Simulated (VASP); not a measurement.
Write the native input for VASP 6.6.1 that does the following.

| Quantity | Value |
| --- | --- |
| Task | single point |
| Functional | r2SCAN |
| Potentials or basis | VASP PAW PBE potentials, release 64 (Be, Au) |
| Cutoff | 520 eV |
| k mesh | 4 × 4 × 4 |
| Occupations | methfessel-paxton, width 0.1 eV |
| Spin | no spin polarisation |
| Dipole correction | no |
| Further INCAR settings | ALGO = Normal; EDIFF = 1e-06; NBANDS = 26 |

BeAu3:

```
Be Au
1.0
     4.00501    0.00000    0.00000
     0.00000    4.00501    0.00000
     0.00000    0.00000    4.00501
Be Au
1 3
Cartesian
  0.0332 0.0329 0.0640
  0.0432 1.9713 1.9972
  1.9482 0.0001 1.8955
  1.9293 1.9163 0.0764
```

One way to write it, as run:

POSCAR

```
BeAu3
1.0
    4.0050126420      0.0000000000      0.0000000000
    0.0000000000      4.0050126420      0.0000000000
    0.0000000000      0.0000000000      4.0050126420
Be Au
1 3
Direct
    0.0082800000      0.0082200000      0.0159900000
    0.0107900000      0.4922200000      0.4986800000
    0.4864400000      0.0000200000      0.4732900000
    0.4817100000      0.4784800000      0.0190700000
```

INCAR.step1

```
ALGO = Normal
EDIFF = 1E-4
ENCUT = 520
GGA = PE
ISMEAR = 1
LASPH = T
LCHARG = F
LREAL = F
LWAVE = T
NBANDS = 26
NELM = 80
PREC = Accurate
SIGMA = 0.1
```

INCAR.step2

```
ALGO = Normal
EDIFF = 1E-6
ENCUT = 520
ISIF = 2
ISMEAR = 1
ISTART = 1
LASPH = T
LCHARG = F
LMIXTAU = T
LREAL = F
LWAVE = F
METAGGA = R2SCAN
NBANDS = 26
NELM = 80
PREC = Accurate
SIGMA = 0.1
```

KPOINTS

```
k-points
0
Gamma
  4 4 4
```

Potentials or basis: VASP PAW PBE potentials, release 64 (Be, Au).

The run is started by

```sh
$ cat potpaw_PBE.64/Be/POTCAR potpaw_PBE.64/Au/POTCAR > POTCAR
$ cp INCAR.step1 INCAR
$ mpirun -np 1 vasp_std > vasp.out
$ cp INCAR.step2 INCAR
$ mpirun -np 1 vasp_std > vasp.out
```

It gave:

The pressure is -0.5 GPa. The largest force is 1.889 eV/Å and the band gap on the k mesh is zero (an odd number of electrons rules out a gap without spin polarisation).

Caveat: the k points lie up to 0.39 Å⁻¹ apart, too coarse for converged energies and pressures of a metal; the PAW data sets were made with another functional, which shifts forces and pressure a little; spin-orbit coupling is left out, which moves the levels of the heavy elements.

Run time: 78 s on 1 thread of Intel(R) Xeon(R) 6975P-C (Granite Rapids), on a shared host, peak memory 0.19 GiB.
